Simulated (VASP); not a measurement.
# CrTeSe in VASP: single point with PBE

Aim: the single point of CrTeSe with PBE.

Program: VASP 6.6.1. These are calculated values, not measurements. Logs are shortened: lines on timing, memory, paths and dates and some standing lists are left out, and cuts for length are marked.

## (1) The cell of the first run

The cell holds a slab with vacuum, 3 atoms: a = 3.367 Å, b = 3.367 Å, c = 30.271 Å, α = 90.00°, β = 90.00°, γ = 120.00°.

## (2) Single point, PBE

The input, INCAR:

```
  PREC = Accurate
  ENCUT = 520
  EDIFF = 1E-7
  ISMEAR = -1
  SIGMA = 0.02
  LREAL = False
  LASPH = True
  NELM = 80
  ALGO = Normal
  ISIF = 2
  LWAVE = False
  LCHARG = True
  LDIPOL = True
  IDIPOL = 3
  DIPOL = 0.5 0.5 0.297
  GGA = PE
  LELF = True
  LVHAR = True
  LVACPOTAV = True
  NBANDS = 19
```

The input, KPOINTS:

```
regular mesh
0
Gamma
  12 12 1
```

The input, POSCAR:

```
CrTeSe
1.0
    3.3672456212      0.0000000000      0.0000000000
   -1.6836228106      2.9161202487      0.0000000000
    0.0000000000      0.0000000000     30.2706176368
Cr Se Te
1 1 1
Direct
    0.0000000000      0.0000000000      0.3010974402
    0.3333333333      0.6666666667      0.3488485343
    0.6666666667      0.3333333333      0.2420080757
```

Potentials or basis: VASP PAW PBE potentials, release 64 (Cr_pv, Se, Te).

Started as:

```console
cat potpaw_PBE.64/Cr_pv/POTCAR potpaw_PBE.64/Se/POTCAR potpaw_PBE.64/Te/POTCAR > POTCAR
mpirun -np 1 vasp_std > vasp.out
```

OUTCAR:

```text
PREC = Accurate
   ENCUT = 520
   EDIFF = 1E-7
   ISMEAR = -1
   LREAL = False
   LASPH = True
   NELM = 80
   ISIF = 2
   GGA = PE

 ion  position               nearest neighbor table
   1  0.000  0.000  0.301-   2 2.42   2 2.42   2 2.42   3 2.64   3 2.64   3 2.64
   2  0.333  0.667  0.349-   1 2.42   1 2.42   1 2.42
   3  0.667  0.333  0.242-   1 2.64   1 2.64   1 2.64

  LATTYP: Found a hexagonal cell.
 ALAT       =     3.3672456212
 C/A-ratio  =     8.9897266318

  Lattice vectors:

 A1 = (   3.3672456212,   0.0000000000,   0.0000000000)
 A2 = (  -1.6836228106,   2.9161202487,   0.0000000000)
 A3 = (   0.0000000000,   0.0000000000,  30.2706176368)

Analysis of symmetry for initial positions (statically):
=====================================================================
 Subroutine PRICEL returns:
 Original cell was already a primitive cell.

 Routine SETGRP: Setting up the symmetry group for a
 hexagonal supercell.

 Subroutine GETGRP returns: Found  6 space group operations
 (whereof  6 operations were pure point group operations)
 out of a pool of 24 trial point group operations.

The static configuration has the point symmetry C_3v.

Analysis of symmetry for dynamics (positions and initial velocities):
=====================================================================
 Subroutine PRICEL returns:
 Original cell was already a primitive cell.

 Routine SETGRP: Setting up the symmetry group for a
 hexagonal supercell.

 Subroutine GETGRP returns: Found  6 space group operations
 (whereof  6 operations were pure point group operations)
 out of a pool of 24 trial point group operations.

The dynamic configuration has the point symmetry C_3v.

 Subroutine INISYM returns: Found  6 space group operations
 (whereof  6 operations are pure point group operations),
 and found     1 'primitive' translations

----------------------------------------------------------------------------------------

                                     Primitive cell

  volume of cell :     297.2361

  direct lattice vectors                    reciprocal lattice vectors
     3.367245621  0.000000000  0.000000000     0.296978633  0.171460693  0.000000000
    -1.683622811  2.916120249  0.000000000     0.000000000  0.342921387  0.000000000
     0.000000000  0.000000000 30.270617637     0.000000000  0.000000000  0.033035335

  length of vectors
     3.367245621  3.367245621 30.270617637     0.342921387  0.342921387  0.033035335

  position of ions in fractional coordinates (direct lattice)
     0.000000000  0.000000000  0.301097440
     0.333333333  0.666666667  0.348848534
     0.666666667  0.333333333  0.242008076

  ion indices of the primitive-cell ions
   primitive index   ion index
                 1           1
                 2           2
                 3           3

----------------------------------------------------------------------------------------

 KPOINTS: regular mesh

Automatic generation of k-mesh.
 Grid dimensions read from file:
 generate k-points for:   12   12    1

 Generating k-lattice:

  Cartesian coordinates                     Fractional coordinates (reciprocal lattice)
     0.024748219  0.014288391  0.000000000     0.083333333  0.000000000  0.000000000
     0.000000000  0.028576782  0.000000000     0.000000000  0.083333333  0.000000000
     0.000000000  0.000000000  0.033035335     0.000000000  0.000000000  1.000000000

  Length of vectors
     0.028576782  0.028576782  0.033035335

  Shift w.r.t. Gamma in fractional coordinates (k-lattice)
     0.000000000  0.000000000  0.000000000

 Subroutine IBZKPT returns following result:
 ===========================================

 Found     19 irreducible k-points:

 Following reciprocal coordinates:
            Coordinates               Weight
  0.000000  0.000000  0.000000      1.000000
  0.083333  0.000000  0.000000      6.000000
  0.166667  0.000000  0.000000      6.000000
  0.250000 -0.000000  0.000000      6.000000
  0.333333  0.000000  0.000000      6.000000
  0.416667 -0.000000  0.000000      6.000000
[... 11 lines left out ...]
  0.333333  0.250000  0.000000     12.000000
  0.333333  0.333333  0.000000      2.000000
   k-points           NKPTS =     19   k-points in BZ     NKDIM =     19   number of bands    NBANDS=     19
   number of dos      NEDOS =    301   number of ions     NIONS =      3
   total plane-waves  NPLWV = 188160
   dimension x,y,z NGX =    28 NGY =   28 NGZ =  240
   dimension x,y,z NGXF=    56 NGYF=   56 NGZF=  480
   ions per type =               1   1   1
   NGX,Y,Z   is equivalent  to a cutoff of  13.82, 13.82, 13.18 a.u.
   NGXF,Y,Z  is equivalent  to a cutoff of  27.65, 27.65, 26.36 a.u.
 SYSTEM =  unknown system
   PREC   = accura    normal or accurate (medium, high low for compatibility)
   ISTART =      0    job   : 0-new  1-cont  2-samecut
   ICHARG =      2    charge: 1-file 2-atom 10-const
   ISPIN  =      1    spin polarized calculation?
   LNONCOLLINEAR =      F non collinear calculations
   LSORBIT =      F    spin-orbit coupling
   LASPH  =      T    aspherical Exc in radial PAW
   ENCUT  =  520.0 eV  38.22 Ry    6.18 a.u.   6.26  6.26 56.28*2*pi/ulx,y,z
   NELM   =     80;   NELMIN=  2; NELMDL= -5     # of ELM steps
   EDIFF  = 0.1E-06   stopping-criterion for ELM
   LREAL  =      F    real-space projection
   EDIFFG = 0.1E-05   stopping-criterion for IOM
   NSW    =      0    number of steps for IOM
   IBRION =     -1    ionic relax: 0-MD 1-quasi-New 2-CG
   NFREE  =      0    steps in history (QN), initial steepest desc. (CG)
   ISIF   =      2    stress and relaxation
   ISYM   =      2    0-nonsym 1-usesym 2-fastsym
   POTIM  = 0.5000    time-step for ionic-motion
   TEBEG  =    0.0;   TEEND  =   0.0 temperature during run
   PSTRESS=    0.0 pullay stress
   NELECT =      24.0000    total number of electrons
   NUPDOWN=      -1.0000    fix difference up-down
   EMIN   =  10.00;   EMAX   =-10.00  energy-range for DOS
   EFERMI =   0.00;   METHOD = LEGACY
   ISMEAR =    -1;   SIGMA  =   0.02  broadening in eV -4-tet -1-fermi 0-gaus
   EFERMI_NEDOS =   21; number of points for ismear=-14 and -15
   IALGO  =     38    algorithm
   IMIX   =      4    mixing-type and parameters
     AMIX     =   0.40;   BMIX     =  1.00
     AMIX_MAG =   1.60;   BMIX_MAG =  1.00
  volume/ion in A,a.u.               =      99.08       668.62
  Fermi-wavevector in a.u.,A,eV,Ry     =   0.707584  1.337140  6.812101  0.500675
  Thomas-Fermi vector in A             =   1.793672
   LORBIT       =      0    0 simple, 1 ext, 2 COOP (PROOUT), +10 PAW based schemes
   GGA     = PE    functional components
   LHFCALC =     F    Hartree Fock is set to
   AEXX    =    0.0000 exact exchange contribution
   IVDW    =     0    specifies the selected vdW correction
   LEPSILON=     F    determine dielectric tensor
   LRPA    =     F    only Hartree local field effects (RPA)
 non-spin polarized calculation
  energy-cutoff  :      520.00
  volume of cell :      297.24
 maximum number of plane-waves:      8081
 NGX is ok and might be reduce to    28
   NGX = 13   NGY = 13   NGZ =113

 number of electron      24.0000010 magnetization

 dipolmoment           0.000000      0.000000      0.037444 electrons x Angstroem

 Free energy of the ion-electron system (eV)
  ---------------------------------------------------
  ext. energy  EPLUGINS =         0.00000000
  ---------------------------------------------------
  free energy    TOTEN  =       -16.63769571 eV

  energy without entropy =      -16.63610214  energy(sigma->0) =      -16.63689892

 E-fermi :  -2.0076     XC(G=0):  -2.6140

 val. band max:       -2.1644187420   @ k =   0.3333   0.2500   0.0000
 cond. band min:      -2.0054860721   @ k =   0.3333   0.3333   0.0000
 fundamental gap:      0.1589326699
 Fermi energy:        -2.0076029634

 k-point     1 :       0.0000    0.0000    0.0000
  band No.  band energies     occupation
      1     -45.4334      2.00000
      2     -45.4334      2.00000
      3     -45.3481      2.00000
      4     -16.4147      2.00000
      5     -15.2062      2.00000
      6      -7.6300      2.00000
[... 11 lines left out ...]
     18       2.3402      0.00000
     19       2.4466      0.00000

 k-point     2 :       0.0833    0.0000    0.0000
  band No.  band energies     occupation
      1     -45.4363      2.00000
      2     -45.4341      2.00000
      3     -45.3475      2.00000
      4     -16.3264      2.00000
      5     -15.1199      2.00000
      6      -7.5216      2.00000
[... 11 lines left out ...]
     18       2.4765      0.00000
     19       2.5714      0.00000

 k-point     3 :       0.1667    0.0000    0.0000
  band No.  band energies     occupation
      1     -45.4444      2.00000
      2     -45.4360      2.00000
      3     -45.3459      2.00000
      4     -16.0749      2.00000
      5     -14.8634      2.00000
      6      -7.2082      2.00000
[... 11 lines left out ...]
     18       2.8410      0.00000
     19       2.9300      0.00000

 k-point     4 :       0.2500   -0.0000    0.0000
  band No.  band energies     occupation
      1     -45.4555      2.00000
      2     -45.4386      2.00000
      3     -45.3437      2.00000
      4     -15.7034      2.00000
      5     -14.4468      2.00000
      6      -6.7513      2.00000
[... 11 lines left out ...]
     18       3.3496      0.00000
     19       3.5090      0.00000

 k-point     5 :       0.3333    0.0000    0.0000
  band No.  band energies     occupation
      1     -45.4665      2.00000
      2     -45.4413      2.00000
      3     -45.3415      2.00000
      4     -15.2935      2.00000
      5     -13.9051      2.00000
      6      -7.0059      2.00000
[... 11 lines left out ...]
     18       3.4731      0.00000
     19       3.9318      0.00000

 k-point     6 :       0.4167   -0.0000    0.0000
  band No.  band energies     occupation
      1     -45.4746      2.00000
      2     -45.4432      2.00000
      3     -45.3399      2.00000
      4     -14.9628      2.00000
      5     -13.3570      2.00000
      6      -7.9927      2.00000
[... 11 lines left out ...]
     18       3.4063      0.00000
     19       4.2033      0.00000

 k-point     7 :       0.5000   -0.0000    0.0000
  band No.  band energies     occupation
      1     -45.4775      2.00000
      2     -45.4439      2.00000
      3     -45.3393      2.00000
      4     -14.8338      2.00000
      5     -13.0956      2.00000
      6      -8.4462      2.00000
[... 11 lines left out ...]
     18       3.1778      0.00000
     19       4.0664      0.00000

 k-point     8 :       0.0833    0.0833    0.0000
  band No.  band energies     occupation
      1     -45.4417      2.00000
      2     -45.4355      2.00000
      3     -45.3464      2.00000
      4     -16.1564      2.00000
      5     -14.9484      2.00000
      6      -7.3102      2.00000
[... 146 lines left out ...]
 k-point    15 :       0.3333    0.1667    0.0000
  band No.  band energies     occupation
      1     -45.4719      2.00000
      2     -45.4496      2.00000
      3     -45.3394      2.00000
      4     -14.8564      2.00000
      5     -13.1620      2.00000
      6      -7.6988      2.00000
[... 11 lines left out ...]
     18       4.1947      0.00000
     19       4.7177      0.00000

 k-point    16 :       0.4167    0.1667    0.0000
  band No.  band energies     occupation
      1     -45.4738      2.00000
      2     -45.4508      2.00000
      3     -45.3388      2.00000
      4     -14.7456      2.00000
      5     -12.9225      2.00000
      6      -8.0952      2.00000
[... 11 lines left out ...]
     18       4.0387      0.00000
     19       4.9745      0.00000

 k-point    17 :       0.2500    0.2500    0.0000
  band No.  band energies     occupation
      1     -45.4692      2.00000
      2     -45.4523      2.00000
      3     -45.3394      2.00000
      4     -14.8638      2.00000
      5     -13.1828      2.00000
      6      -7.2120      2.00000
[... 11 lines left out ...]
     18       3.9715      0.00000
     19       4.6746      0.00000

 k-point    18 :       0.3333    0.2500    0.0000
  band No.  band energies     occupation
      1     -45.4696      2.00000
      2     -45.4569      2.00000
      3     -45.3386      2.00000
      4     -14.6948      2.00000
      5     -12.8202      2.00000
      6      -7.6098      2.00000
[... 11 lines left out ...]
     18       4.0637      0.00000
     19       4.6356      0.00000

 k-point    19 :       0.3333    0.3333    0.0000
  band No.  band energies     occupation
      1     -45.4651      2.00000
      2     -45.4632      2.00000
      3     -45.3383      2.00000
      4     -14.6357      2.00000
      5     -12.6826      2.00000
      6      -7.1751      2.00000
[... 11 lines left out ...]
     18       4.0247      0.00000
     19       4.6791      0.00000

------------------------ aborting loop because EDIFF is reached ----------------------------------------

 vacuum level on the upper side and lower side of the slab       (xc-potential included)         0.133        -0.326

  FORCE on cell =-STRESS in cart. coord.  units (eV):
  Direction    XX          YY          ZZ          XY          YZ          ZX
  --------------------------------------------------------------------------------------
  -------------------------------------------------------------------------------------
  Total        0.2312609      0.2312609      0.7721140      0.0000000     -0.0000000      0.0000000
  in kB        1.2465546      1.2465546      4.1618890      0.0000000     -0.0000000      0.0000000
  external PRESSURE =       2.2183327 kB  Pullay stress =       0.0000000 kB

 VOLUME and BASIS-vectors are now :
 -----------------------------------------------------------------------------
  energy-cutoff  :      520.00
  volume of cell :      297.24
      direct lattice vectors                 reciprocal lattice vectors
     3.367245621  0.000000000  0.000000000     0.296978633  0.171460693  0.000000000
    -1.683622811  2.916120249  0.000000000     0.000000000  0.342921387  0.000000000
     0.000000000  0.000000000 30.270617637     0.000000000  0.000000000  0.033035335

 POSITION                                       TOTAL-FORCE (eV/Angst)
 -----------------------------------------------------------------------------------
      0.00000      0.00000      9.11441         0.000000     -0.000000     -0.024504
     -0.00000      1.94408     10.55986         0.000000      0.000000      0.254644
      1.68362      0.97204      7.32573        -0.000000      0.000000     -0.230141
 -----------------------------------------------------------------------------------
    total drift:                                0.000000      0.000000     -0.000306

  FREE ENERGIE OF THE ION-ELECTRON SYSTEM (eV)
  ---------------------------------------------------
  free  energy   TOTEN  =       -16.6376957059 eV

  energy  without entropy=      -16.6361021438  energy(sigma->0) =      -16.63689892

 vacuum level on the upper side and lower side of the slab         2.856         2.166
```

It took 5 min on 1 thread of Intel Xeon (Emerald Rapids), shared host; peak memory 0.54 GiB.

Results:

| Property | Result |
| --- | --- |
| Free energy | -16.6377 eV |
| Largest force | 0.255 eV/Å |
| Band gap on the k mesh | 0.03 eV |
| Work function of the upper face | 4.86 eV |
| Work function of the lower face | 4.17 eV |

Forces in eV/Å, atoms in the order of the input:
```
Cr   0.000  0.000 -0.025
Se   0.000  0.000  0.255
Te   0.000  0.000 -0.230
```

Caveat: the smearing spreads over this small gap; spin-orbit coupling is left out, which moves the levels of the heavy elements.

The gap in the log of VASP goes by the Fermi energy; the results here count the filled bands.